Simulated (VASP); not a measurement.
Runs of VASP 6.6.1 on MgF2 (fluorite type). The structure is that of space group Fm-3m (No. 225), or close to it. The cells are those of the table. 

| cell | gap on the mesh (eV) | pressure (GPa) |
| --- | --- | --- |
| a = 3.535 Å, angles 60.0°, 3 atoms | 6.16 | -1.1 |
| a = 3.387 Å, angles 60.0°, 3 atoms | 7.06 | 16.2 |
| a = 3.014 Å, angles 60.0°, 3 atoms | 10.11 | (b) |
| a = 3.168 Å, angles 60.0°, 3 atoms | (c) | 67.9 |
| a = 3.463 Å, angles 60.0°, 3 atoms | (a) | 6.2 |

Alike in all rows: task single point; level PBE; potentials or basis VASP PAW PBE potentials, release 64 (Mg, F); no spin polarisation; k mesh 11 × 11 × 11; smearing fermi-dirac 0.08 eV.

Problem. Fill in the values left out.

Solution. (a) 6.58; (b) 138.3; (c) 8.71.

Caveats: an odd mesh through Γ misses points on the zone boundary, where band edges can lie; the cell stands under pressure (at least some runs).

Cost: 5 timed runs behind this (PBE single point; inputs of 3 atoms) took 21 to 45 s of wall time each (median 44 s), on one MPI rank of Intel Xeon 8259CL. Launch command: `mpirun -np 1 vasp_std > vasp.out`. The hosts were shared with other jobs.
